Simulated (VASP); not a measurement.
## C: single point with PBEsol+D3(BJ)

The system is C.

```
C
1.0
     0.00000    2.24612    3.30224
     1.29765    0.00000    3.30224
     1.29765    2.24612    0.00000
C
2
Direct
  0.16671 0.83329 0.16671
  0.83329 0.16671 0.83329
```

```yaml
Program: VASP 6.6.1
Task: single point
Functional: PBEsol
Dispersion: D3(BJ)
Potentials_or_basis: VASP PAW PBE potentials, release 64 (C)
Cutoff: 520 eV
k_mesh: 18 × 18 × 18
Occupations: gaussian, width 0.03 eV
Spin: no spin polarisation
Dipole_correction: no
Further_INCAR_settings: ALGO = Normal; EDIFF = 1e-06; NBANDS = 11
```

```yaml
Pressure: -36.7 GPa
Largest_force: 0.004 eV/Å
Dispersion_energy_per_atom: -0.106 eV
```

Forces in eV/Å, atoms in the order of the input:
```
C    0.000 -0.004  0.000
C    0.000  0.004  0.000
```

Stress tensor (GPa, compression positive):
```
-55.17   0.00   0.00
  0.00 -55.35   0.00
  0.00   0.00   0.54
```

Run time: 2.6 min on 1 thread of Intel(R) Xeon(R) Platinum 8488C (Sapphire Rapids), with other jobs on the host, peak memory 0.27 GiB.

Caveat: the stress differs along the axes, from -55 to 1 GPa; the PAW data sets were made with another functional, which shifts forces and pressure a little.
